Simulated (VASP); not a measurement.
Set up this calculation in VASP 6.6.1, as the native input.

* Task: single point
* Functional: PBEsol
* Dispersion: D3(BJ)
* Potentials or basis: VASP PAW PBE potentials, release 64 (Hf_pv)
* Cutoff: 400 eV
* k mesh: 12 × 12 × 1
* Occupations: methfessel-paxton, width 0.1 eV
* Spin: no spin polarisation
* Dipole correction: yes
* Further INCAR settings: ALGO = Normal; EDIFF = 1e-06; NBANDS = 28; NELMDL = -8

The structure of Hf lies in POSCAR:

```
Hf
1.0
    3.2404358122      0.0000000000      0.0000000000
   -1.6202179061      2.8062997327      0.0000000000
    0.0000000000      0.0000000000     27.6553847131
Hf
4
Direct
    0.3333333333      0.6666666667      0.2532661178
    0.6666666667      0.3333333333      0.3354523571
    0.3333333333      0.6666666667      0.4280856379
    0.6666666667      0.3333333333      0.5102730964
```

One way to write it, as run:

INCAR

```
PREC = Accurate ; ENCUT = 400
EDIFF = 1E-6 ; ISMEAR = 1
SIGMA = 0.1 ; LREAL = False
LASPH = True ; NELM = 120
ALGO = Normal ; ISIF = 2
LWAVE = False ; LCHARG = False
LDIPOL = True ; IDIPOL = 3
DIPOL = 0.5 0.5 0.382 ; GGA = PS
IVDW = 12 ; NBANDS = 28
GGA_COMPAT = False ; NELMDL = -8
```

KPOINTS

```
Automatic mesh
0
Gamma
  12 12 1
```

Potentials or basis: VASP PAW PBE potentials, release 64 (Hf_pv).

The run is started by

```console
$ cat potpaw_PBE.64/Hf_pv/POTCAR > POTCAR
$ mpirun -np 1 vasp_std > vasp.out
```

It gave:

```yaml
Largest_force: 0.055 eV/Å
Band_gap_on_the_k_mesh: zero (bands 20 and 21 overlap by 1.31 eV)
Dispersion_energy_per_atom: -0.356 eV
```

Caveat: the PAW data sets were made with another functional, which shifts forces and pressure a little; spin-orbit coupling is left out, which moves the levels of the heavy elements.

Run time: 6.5 min on 1 thread of Intel Xeon 8259CL (shared host), peak memory 0.34 GiB.
